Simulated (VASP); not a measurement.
# CdSe (P6_3mc) in VASP: single point with LDA

Aim: the single point of CdSe with LDA.

All numbers are computed with VASP 6.6.1; they aren't measurements. Logs are shortened: lines on timing, memory, paths and dates and some standing lists are left out, and cuts for length are marked.

**1. The cell of the first run**

It takes space group P6_3mc (No. 186, hexagonal). Conventional cell: a = 4.248 Å, b = 4.248 Å, c = 6.941 Å, α = 90.00°, β = 90.00°, γ = 120.00°. Within 3.4 Å of Cd (site symmetry 3m) lie 4 Se at 2.60 to 2.61 Å. Se (site symmetry 3m) has 4 Cd at 2.60 to 2.61 Å within 3.4 Å.

**2. Single point, LDA**

INCAR

```
SYSTEM = CdSe
PREC     = Accurate       ! precision mode
ENCUT    = 500            ! plane-wave cutoff, eV
EDIFF    = 1E-6           ! SCF threshold, eV
ISMEAR   = 0              ! smearing method
SIGMA    = 0.02           ! smearing width, eV
LREAL    = .FALSE.        ! projectors in reciprocal space
LASPH    = .TRUE.         ! aspherical terms in the spheres
NELM     = 120            ! most SCF steps
ALGO     = Normal         ! electronic algorithm
ISIF     = 2              ! what is computed and relaxed
LWAVE    = .FALSE.        ! write WAVECAR
LCHARG   = .FALSE.        ! write CHGCAR
NBANDS   = 26             ! bands
GGA_COMPAT= .FALSE.
```

KPOINTS

```
regular mesh
0
G
  9 9 4
  0 0 0
```

POSCAR

```
CdSe
1.0
    4.2475478497      0.0000000000      0.0000000000
   -2.1237739249      3.6784843417      0.0000000000
    0.0000000000      0.0000000000      6.9414465140
Cd Se
2 2
Direct
    0.6666666667      0.3333333333      0.5002594596
    0.3333333333      0.6666666667      1.0002594596
    0.6666666667      0.3333333333      0.8756005404
    0.3333333333      0.6666666667      0.3756005404
```

Potentials or basis: VASP PAW LDA potentials, release 64 (Cd, Se).

Started as:

```bash
cat potpaw_LDA.64/Cd/POTCAR potpaw_LDA.64/Se/POTCAR > POTCAR
mpirun -np 1 vasp_std > vasp.out
```

OUTCAR:

```text
SYSTEM = CdSe
   PREC = Accurate
   ENCUT = 500
   EDIFF = 1E-6
   ISMEAR = 0
   LREAL = .FALSE.
   LASPH = .TRUE.
   NELM = 120
   ISIF = 2

 ion  position               nearest neighbor table
   1  0.667  0.333  0.500-   4 2.60   4 2.60   4 2.60   3 2.61
   2  0.333  0.667  0.000-   3 2.60   3 2.60   3 2.60   4 2.61
   3  0.667  0.333  0.876-   2 2.60   2 2.60   2 2.60   1 2.61
   4  0.333  0.667  0.376-   1 2.60   1 2.60   1 2.60   2 2.61

  LATTYP: Found a hexagonal cell.
 ALAT       =     4.2475478497
 C/A-ratio  =     1.6342244419

  Lattice vectors:

 A1 = (   4.2475478497,   0.0000000000,   0.0000000000)
 A2 = (  -2.1237739249,   3.6784843417,   0.0000000000)
 A3 = (   0.0000000000,   0.0000000000,   6.9414465140)

Analysis of symmetry for initial positions (statically):
=====================================================================
 Subroutine PRICEL returns:
 Original cell was already a primitive cell.

 Routine SETGRP: Setting up the symmetry group for a
 hexagonal supercell.

 Subroutine GETGRP returns: Found 12 space group operations
 (whereof  6 operations were pure point group operations)
 out of a pool of 24 trial point group operations.

The static configuration has the point symmetry C_3v.
 The point group associated with its full space group is C_6v.

Analysis of symmetry for dynamics (positions and initial velocities):
=====================================================================
 Subroutine PRICEL returns:
 Original cell was already a primitive cell.

 Routine SETGRP: Setting up the symmetry group for a
 hexagonal supercell.

 Subroutine GETGRP returns: Found 12 space group operations
 (whereof  6 operations were pure point group operations)
 out of a pool of 24 trial point group operations.

The dynamic configuration has the point symmetry C_3v.
 The point group associated with its full space group is C_6v.

 Subroutine INISYM returns: Found 12 space group operations
 (whereof  6 operations are pure point group operations),
 and found     1 'primitive' translations

----------------------------------------------------------------------------------------

                                     Primitive cell

  volume of cell :     108.4569

  direct lattice vectors                    reciprocal lattice vectors
     4.247547850  0.000000000  0.000000000     0.235429955  0.135925548  0.000000000
    -2.123773925  3.678484342  0.000000000     0.000000000  0.271851096  0.000000000
     0.000000000  0.000000000  6.941446514     0.000000000  0.000000000  0.144062192

  length of vectors
[... 88 lines left out ...]
   EDIFFG = 0.1E-04   stopping-criterion for IOM
   NSW    =      0    number of steps for IOM
   IBRION =     -1    ionic relax: 0-MD 1-quasi-New 2-CG
   NFREE  =      0    steps in history (QN), initial steepest desc. (CG)
   ISIF   =      2    stress and relaxation
   ISYM   =      2    0-nonsym 1-usesym 2-fastsym
   POTIM  = 0.5000    time-step for ionic-motion
   TEBEG  =    0.0;   TEEND  =   0.0 temperature during run
   PSTRESS=    0.0 pullay stress
   NELECT =      36.0000    total number of electrons
   NUPDOWN=      -1.0000    fix difference up-down
   EMIN   =  10.00;   EMAX   =-10.00  energy-range for DOS
   EFERMI =   0.00;   METHOD = LEGACY
   ISMEAR =     0;   SIGMA  =   0.02  broadening in eV -4-tet -1-fermi 0-gaus
   EFERMI_NEDOS =   21; number of points for ismear=-14 and -15
   IALGO  =     38    algorithm
   IMIX   =      4    mixing-type and parameters
     AMIX     =   0.40;   BMIX     =  1.00
     AMIX_MAG =   1.60;   BMIX_MAG =  1.00
  volume/ion in A,a.u.               =      27.11       182.98
  Fermi-wavevector in a.u.,A,eV,Ry     =   1.133505  2.142013 17.481209  1.284833
  Thomas-Fermi vector in A             =   2.270207
   LORBIT       =      0    0 simple, 1 ext, 2 COOP (PROOUT), +10 PAW based schemes
   GGA     = CA    functional components
   LHFCALC =     F    Hartree Fock is set to
   AEXX    =    0.0000 exact exchange contribution
   IVDW    =     0    specifies the selected vdW correction
   LEPSILON=     F    determine dielectric tensor
   LRPA    =     F    only Hartree local field effects (RPA)
 non-spin polarized calculation
 Gauss-broadening in eV      SIGMA  =   0.02
  energy-cutoff  :      500.00
  volume of cell :      108.46
 maximum number of plane-waves:      2798
 NGX is ok and might be reduce to    32

 number of electron      35.9999999 magnetization

 Free energy of the ion-electron system (eV)
  ---------------------------------------------------
  ext. energy  EPLUGINS =         0.00000000
  ---------------------------------------------------
  free energy    TOTEN  =       -13.51815271 eV

  energy without entropy =      -13.51815271  energy(sigma->0) =      -13.51815271

 E-fermi :   1.2697     XC(G=0):  -9.4480

 val. band max:        1.1259783799   @ k =   0.0000   0.0000   0.0000
 cond. band min:       1.6214140419   @ k =   0.0000   0.0000   0.0000
 fundamental gap:      0.4954356620
 Fermi energy:         1.2696948209

 k-point     1 :       0.0000    0.0000    0.0000
  band No.  band energies     occupation
      1     -11.7448      2.00000
      2     -11.3265      2.00000
      3      -6.9585      2.00000
      4      -6.9492      2.00000
      5      -6.9492      2.00000
      6      -6.8737      2.00000
[... 685 lines left out ...]
     25       9.7315      0.00000
     26       9.7317      0.00000

 [... further k-points ...]

------------------------ aborting loop because EDIFF is reached ----------------------------------------

  FORCE on cell =-STRESS in cart. coord.  units (eV):
  Direction    XX          YY          ZZ          XY          YZ          ZX
  --------------------------------------------------------------------------------------
  -------------------------------------------------------------------------------------
  Total        0.3301109      0.3301109      0.3323374     -0.0000000     -0.0000000      0.0000000
  in kB        4.8765560      4.8765560      4.9094477     -0.0000000     -0.0000000      0.0000000
  external PRESSURE =       4.8875199 kB  Pullay stress =       0.0000000 kB

 VOLUME and BASIS-vectors are now :
 -----------------------------------------------------------------------------
  energy-cutoff  :      500.00
  volume of cell :      108.46
      direct lattice vectors                 reciprocal lattice vectors
     4.247547850  0.000000000  0.000000000     0.235429955  0.135925548  0.000000000
    -2.123773925  3.678484342  0.000000000     0.000000000  0.271851096  0.000000000
     0.000000000  0.000000000  6.941446514     0.000000000  0.000000000  0.144062192

 POSITION                                       TOTAL-FORCE (eV/Angst)
 -----------------------------------------------------------------------------------
      2.12377      1.22616      3.47252        -0.000000      0.000000      0.001822
     -0.00000      2.45232      0.00180         0.000000      0.000000      0.001822
      2.12377      1.22616      6.07793        -0.000000      0.000000     -0.001822
     -0.00000      2.45232      2.60721         0.000000      0.000000     -0.001822
 -----------------------------------------------------------------------------------
    total drift:                               -0.000000      0.000000      0.000047

  FREE ENERGIE OF THE ION-ELECTRON SYSTEM (eV)
  ---------------------------------------------------
  free  energy   TOTEN  =       -13.5181527090 eV

  energy  without entropy=      -13.5181527090  energy(sigma->0) =      -13.51815271
```

stdout:

```text
POSCAR found type information on POSCAR CdSe
 POSCAR found :  2 types and       4 ions
 scaLAPACK will be used
 LDA part: xc-table for (Slater(with rela. corr.)+CA(PZ))
 , standard interpolation
 POSCAR, INCAR and KPOINTS ok, starting setup
 FFT: planning ... GRIDC
 FFT: planning ... GRID_SOFT
 FFT: planning ... GRID
 WAVECAR not read
 entering main loop
```

Run time: 78 s. Hardware: 1 thread of Intel Xeon 8481C, shared host; peak memory 0.24 GiB.

What came out:

```
Free energy            : -13.5182 eV
Pressure               : 0.5 GPa
Band gap on the k mesh : 0.50 eV
```

Levels at points of the mesh, in eV from the valence-band top:
```tsv
k point	band 16	band 17	band 18	band 19	band 20	band 21
(0.00, 0.00, 0.00)	-0.06	0.00	0.00	0.50	2.05	5.72
(0.00, 0.00, 0.50)	-0.44	-0.44	-0.44	2.25	2.25	5.73
```

Caveat: semilocal functionals underestimate gaps, and a narrow one can read as zero.
